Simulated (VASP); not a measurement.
# Ni (Fm-3m) in VASP: a series of runs

Runs on Ni. Level: PBE. Tasks: single point.

All numbers are computed with VASP 6.6.1; they aren't measurements. Logs are shortened: lines on timing, memory, paths and dates and some standing lists are left out, and cuts for length are marked.

## (1) The cell of the first run

It takes space group Fm-3m (No. 225, cubic). Conventional cell: a = 3.538 Å, b = 3.538 Å, c = 3.538 Å, α = 90.00°, β = 90.00°, γ = 90.00°. Ni (site symmetry m-3m) has 12 Ni at 2.50 Å within 3.3 Å.

## (2) Single point, PBE

Input file INCAR:

```
SYSTEM = Ni
PREC = Accurate
ENCUT = 520
EDIFF = 1E-7
ISMEAR = 0
SIGMA = 0.1
LREAL = .FALSE.
LASPH = .TRUE.
NELM = 80
ALGO = Normal
ISIF = 2
LWAVE = .FALSE.
LCHARG = .TRUE.
GGA = PE
LELF = .TRUE.
LVHAR = .TRUE.
NBANDS = 17
```

Input file KPOINTS:

```
regular mesh
0
G
  14 14 7
  0 0 0
```

Input file POSCAR:

```
Ni
1.0
    0.0000000000      1.7689500000      1.7689500000
    1.7689500000      0.0000000000      1.7689500000
    3.5379000000      3.5379000000      0.0000000000
Ni
2
Direct
    0.0000000000      0.0000000000      0.0000000000
    0.0000000000      0.0000000000      0.5000000000
```

Potentials or basis: VASP PAW PBE potentials, release 64 (Ni).

The run is started by

```bash
$ cat potpaw_PBE.64/Ni/POTCAR > POTCAR
$ mpirun -np 1 vasp_std > vasp.out
```

OUTCAR:

```text
SYSTEM = Ni
   PREC = Accurate
   ENCUT = 520
   EDIFF = 1E-7
   ISMEAR = 0
   LREAL = .FALSE.
   LASPH = .TRUE.
   NELM = 80
   ISIF = 2
   GGA = PE

 ion  position               nearest neighbor table
   1  0.000  0.000  0.000-   2 2.50   2 2.50   2 2.50   2 2.50   2 2.50   2 2.50
   2  0.000  0.000  0.500-   1 2.50   1 2.50   1 2.50   1 2.50   1 2.50   1 2.50

  LATTYP: Found a trigonal (rhomboedric) cell.
 ALAT       =     4.3330248805
 COS(alpha) =     0.8333333333

  Lattice vectors:

 A1 = (   3.5379000000,   1.7689500000,  -1.7689500000)
 A2 = (   1.7689500000,   1.7689500000,  -3.5379000000)
 A3 = (   1.7689500000,   3.5379000000,  -1.7689500000)

Analysis of symmetry for initial positions (statically):
=====================================================================
 Subroutine PRICEL returns following result:

  LATTYP: Found a face centered cubic cell.
 ALAT       =     3.5379000000

  Lattice vectors:

 A1 = (   0.0000000000,   1.7689500000,   1.7689500000)
 A2 = (   1.7689500000,   0.0000000000,   1.7689500000)
 A3 = (   1.7689500000,   1.7689500000,   0.0000000000)

   2 primitive cells build up your supercell.

 Routine SETGRP: Setting up the symmetry group for a
 trigonal (rhombohedral) supercell.

 Subroutine GETGRP returns: Found 12 space group operations
 (whereof 12 operations were pure point group operations)
 out of a pool of 12 trial point group operations.

The static configuration has the point symmetry D_3d.

Analysis of symmetry for dynamics (positions and initial velocities):
=====================================================================
 Subroutine PRICEL returns following result:

  LATTYP: Found a face centered cubic cell.
 ALAT       =     3.5379000000

  Lattice vectors:

 A1 = (   0.0000000000,   1.7689500000,   1.7689500000)
 A2 = (   1.7689500000,   0.0000000000,   1.7689500000)
 A3 = (   1.7689500000,   1.7689500000,   0.0000000000)

   2 primitive cells build up your supercell.

 Routine SETGRP: Setting up the symmetry group for a
 trigonal (rhombohedral) supercell.

 Subroutine GETGRP returns: Found 12 space group operations
 (whereof 12 operations were pure point group operations)
 out of a pool of 12 trial point group operations.

The dynamic configuration has the point symmetry D_3d.

 Subroutine INISYM returns: Found 12 space group operations
 (whereof 12 operations are pure point group operations),
 and found     2 'primitive' translations

----------------------------------------------------------------------------------------

                                     Primitive cell

  volume of cell :      11.0707

  direct lattice vectors                    reciprocal lattice vectors
     0.000000000  1.768950000  1.768950000    -0.282653552  0.282653552  0.282653552
     1.768950000  0.000000000  1.768950000     0.282653552 -0.282653552  0.282653552
     1.768950000  1.768950000  0.000000000     0.282653552  0.282653552 -0.282653552

  length of vectors
     2.501673081  2.501673081  2.501673081     0.489570312  0.489570312  0.489570312

  position of ions in fractional coordinates (direct lattice)
     0.000000000  0.000000000  0.000000000

  ion indices of the primitive-cell ions
   primitive index   ion index
                 1           1

----------------------------------------------------------------------------------------

 KPOINTS: regular mesh

Automatic generation of k-mesh.
 Grid dimensions read from file:
 generate k-points for:   14   14    7

 Generating k-lattice:

  Cartesian coordinates                     Fractional coordinates (reciprocal lattice)
    -0.020189539  0.020189539  0.020189539     0.071428571  0.000000000  0.000000000
     0.020189539 -0.020189539  0.020189539     0.000000000  0.071428571  0.000000000
     0.020189539  0.020189539 -0.020189539     0.000000000  0.000000000  0.142857143

  Length of vectors
     0.034969308  0.034969308  0.034969308

  Shift w.r.t. Gamma in fractional coordinates (k-lattice)
     0.000000000  0.000000000  0.000000000

 -----------------------------------------------------------------------------
|                                                                             |
|           W    W    AA    RRRRR   N    N  II  N    N   GGGG   !!!           |
|           W    W   A  A   R    R  NN   N  II  NN   N  G    G  !!!           |
|           W    W  A    A  R    R  N N  N  II  N N  N  G       !!!           |
|           W WW W  AAAAAA  RRRRR   N  N N  II  N  N N  G  GGG   !            |
|           WW  WW  A    A  R   R   N   NN  II  N   NN  G    G                |
|           W    W  A    A  R    R  N    N  II  N    N   GGGG   !!!           |
|                                                                             |
|     Your reciprocal lattice and k-lattice belong to different lattice       |
|     classes:                                                                |
|                                                                             |
|        The reciprocal lattice is rhombohedral (trigonal),                   |
|        whereas your k-lattice is body-centered cubic.                       |
|                                                                             |
|     Results are often still useful ...                                      |
|                                                                             |
 -----------------------------------------------------------------------------

 Subroutine IBZKPT returns following result:
 ===========================================

 Found    144 irreducible k-points:

 Following reciprocal coordinates:
            Coordinates               Weight
  0.000000  0.000000  0.000000      1.000000
  0.071429  0.000000  0.000000      6.000000
  0.142857  0.000000  0.000000      6.000000
  0.214286  0.000000  0.000000      6.000000
  0.285714  0.000000  0.000000      6.000000
  0.357143  0.000000  0.000000      6.000000
[... 16 lines left out ...]
  0.214286  0.142857  0.000000     12.000000
  0.285714  0.142857  0.000000     12.000000
 [... further k-points ...]
   k-points           NKPTS =    144   k-points in BZ     NKDIM =    144   number of bands    NBANDS=     17
   number of dos      NEDOS =    301   number of ions     NIONS =      2
   total plane-waves  NPLWV =  16000
   dimension x,y,z NGX =    20 NGY =   20 NGZ =   40
   dimension x,y,z NGXF=    40 NGYF=   40 NGZF=   80
   ions per type =               2
   NGX,Y,Z   is equivalent  to a cutoff of  13.29, 13.29, 13.29 a.u.
   NGXF,Y,Z  is equivalent  to a cutoff of  26.58, 26.58, 26.58 a.u.
 SYSTEM =  Ni
   PREC   = accura    normal or accurate (medium, high low for compatibility)
   ISTART =      0    job   : 0-new  1-cont  2-samecut
   ICHARG =      2    charge: 1-file 2-atom 10-const
   ISPIN  =      1    spin polarized calculation?
   LNONCOLLINEAR =      F non collinear calculations
   LSORBIT =      F    spin-orbit coupling
   LASPH  =      T    aspherical Exc in radial PAW
   ENCUT  =  520.0 eV  38.22 Ry    6.18 a.u.   4.65  4.65  9.30*2*pi/ulx,y,z
   NELM   =     80;   NELMIN=  2; NELMDL= -5     # of ELM steps
   EDIFF  = 0.1E-06   stopping-criterion for ELM
   LREAL  =      F    real-space projection
   EDIFFG = 0.1E-05   stopping-criterion for IOM
   NSW    =      0    number of steps for IOM
   IBRION =     -1    ionic relax: 0-MD 1-quasi-New 2-CG
   NFREE  =      0    steps in history (QN), initial steepest desc. (CG)
   ISIF   =      2    stress and relaxation
   ISYM   =      2    0-nonsym 1-usesym 2-fastsym
   POTIM  = 0.5000    time-step for ionic-motion
   TEBEG  =    0.0;   TEEND  =   0.0 temperature during run
   PSTRESS=    0.0 pullay stress
   NELECT =      20.0000    total number of electrons
   NUPDOWN=      -1.0000    fix difference up-down
   EMIN   =  10.00;   EMAX   =-10.00  energy-range for DOS
   EFERMI =   0.00;   METHOD = LEGACY
   ISMEAR =     0;   SIGMA  =   0.10  broadening in eV -4-tet -1-fermi 0-gaus
   EFERMI_NEDOS =   21; number of points for ismear=-14 and -15
   IALGO  =     38    algorithm
   IMIX   =      4    mixing-type and parameters
     AMIX     =   0.40;   BMIX     =  1.00
     AMIX_MAG =   1.60;   BMIX_MAG =  1.00
  volume/ion in A,a.u.               =      11.07        74.71
  Fermi-wavevector in a.u.,A,eV,Ry     =   1.582520  2.990530 34.074027  2.504370
  Thomas-Fermi vector in A             =   2.682431
   LORBIT       =      0    0 simple, 1 ext, 2 COOP (PROOUT), +10 PAW based schemes
   GGA     = PE    functional components
   LHFCALC =     F    Hartree Fock is set to
   AEXX    =    0.0000 exact exchange contribution
   IVDW    =     0    specifies the selected vdW correction
   LEPSILON=     F    determine dielectric tensor
   LRPA    =     F    only Hartree local field effects (RPA)
 non-spin polarized calculation
 Gauss-broadening in eV      SIGMA  =   0.10
  energy-cutoff  :      520.00
  volume of cell :       22.14
 maximum number of plane-waves:       609
   NGX =  9   NGY =  9   NGZ = 19

 number of electron      20.0000019 magnetization

 Free energy of the ion-electron system (eV)
  ---------------------------------------------------
  ext. energy  EPLUGINS =         0.00000000
  ---------------------------------------------------
  free energy    TOTEN  =       -10.83676600 eV

  energy without entropy =      -10.79315470  energy(sigma->0) =      -10.81496035

 E-fermi :   8.9139     XC(G=0): -13.1527

 val. band max:        8.9135939730   @ k =   0.0000   0.0000   0.0000
 cond. band min:       8.9182487794   @ k =  -0.1429  -0.2143   0.2857
 fundamental gap:      0.0046548064
 Fermi energy:         8.9138927017

 k-point     1 :       0.0000    0.0000    0.0000
  band No.  band energies     occupation
      1       0.2242      2.00000
      2       4.6174      2.00000
      3       7.0851      2.00000
      4       7.0851      2.00000
      5       7.1288      2.00000
      6       7.1288      2.00000
[... 9 lines left out ...]
     16      33.5472      0.00000
     17      33.5472      0.00000

 k-point     2 :       0.0714    0.0000    0.0000
  band No.  band energies     occupation
      1       0.4212      2.00000
      2       4.7208      2.00000
      3       6.9941      2.00000
      4       7.0762      2.00000
      5       7.1639      2.00000
      6       7.1725      2.00000
[... 9 lines left out ...]
     16      32.1194      0.00000
     17      32.4284      0.00000
[... 421 lines left out ...]
 k-point    24 :       0.2857    0.1429    0.0000
  band No.  band energies     occupation
      1       2.8602      2.00000
      2       5.2087      2.00000
      3       6.2004      2.00000
      4       6.4509      2.00000
      5       6.7149      2.00000
      6       7.3118      2.00000
[... 9 lines left out ...]
     16      26.7471      0.00000
     17      29.9607      0.00000

 [... further k-points ...]

------------------------ aborting loop because EDIFF is reached ----------------------------------------

  FORCE on cell =-STRESS in cart. coord.  units (eV):
  Direction    XX          YY          ZZ          XY          YZ          ZX
  --------------------------------------------------------------------------------------
  -------------------------------------------------------------------------------------
  Total       -0.5860875     -0.5860875     -0.5860875     -0.0000002      0.0000002      0.0000002
  in kB      -42.4098113    -42.4098113    -42.4098113     -0.0000154      0.0000154      0.0000154
  external PRESSURE =     -42.4098113 kB  Pullay stress =       0.0000000 kB

 VOLUME and BASIS-vectors are now :
 -----------------------------------------------------------------------------
  energy-cutoff  :      520.00
  volume of cell :       22.14
      direct lattice vectors                 reciprocal lattice vectors
     0.000000000  1.768950000  1.768950000    -0.282653552  0.282653552  0.282653552
     1.768950000  0.000000000  1.768950000     0.282653552 -0.282653552  0.282653552
     3.537900000  3.537900000  0.000000000     0.141326776  0.141326776 -0.141326776

 POSITION                                       TOTAL-FORCE (eV/Angst)
 -----------------------------------------------------------------------------------
      0.00000      0.00000      0.00000         0.000000     -0.000000      0.000000
      1.76895      1.76895      0.00000         0.000000      0.000000     -0.000000
 -----------------------------------------------------------------------------------
    total drift:                               -0.000000     -0.000000      0.000000

  FREE ENERGIE OF THE ION-ELECTRON SYSTEM (eV)
  ---------------------------------------------------
  free  energy   TOTEN  =       -10.8367660044 eV

  energy  without entropy=      -10.7931546972  energy(sigma->0) =      -10.81496035
```

Run time: 31 s. Hardware: 1 thread of Intel Xeon 6975P-C (Granite Rapids), shared host; peak memory 0.17 GiB.

What came out:

* Free energy: -10.8368 eV
* Pressure: -4.2 GPa
* Band gap on the k mesh: zero (bands 10 and 11 overlap by 0.77 eV)

Caveat: the cell stands under tension; the run has no spin polarisation. Spin polarisation is off, so any magnetic state and its effect on volume and gap are missing.

[end of part 1 of 2]
